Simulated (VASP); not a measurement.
Os, 1 atom in the cell. The cell holds a single atom in a box, 1 atom: a = 14.000 Å, b = 14.400 Å, c = 14.800 Å, α = 90.00°, β = 90.00°, γ = 90.00°. 

* Program: VASP 6.6.1
* Task: single point
* Functional: PBE
* Potentials or basis: VASP PAW PBE potentials, release 64 (Os)
* Cutoff: 520 eV
* k mesh: 1 × 1 × 1
* Occupations: fermi-dirac, width 0.01 eV
* Spin: collinear spin
* Starting moments: [4.0] μB
* Dipole correction: no
* Further INCAR settings: ALGO = Normal; EDIFF = 1e-06; NBANDS = 14; ISYM = 0

Potentials or basis: VASP PAW PBE potentials, release 64 (Os).

Launch:

```sh
$ cat potpaw_PBE.64/Os/POTCAR > POTCAR
$ mpirun -np 1 vasp_gam > vasp.out
```

Hardware: 1 thread of AMD EPYC 9R14 (Zen 4), on a shared host.

Problem. How long does it take, and how much memory?

Solution. Wall time 20 min on 1 thread of AMD EPYC 9R14 (Zen 4), with other jobs on the host, peak memory 2.9 GiB. Counts: scf iterations 75, k points 1.
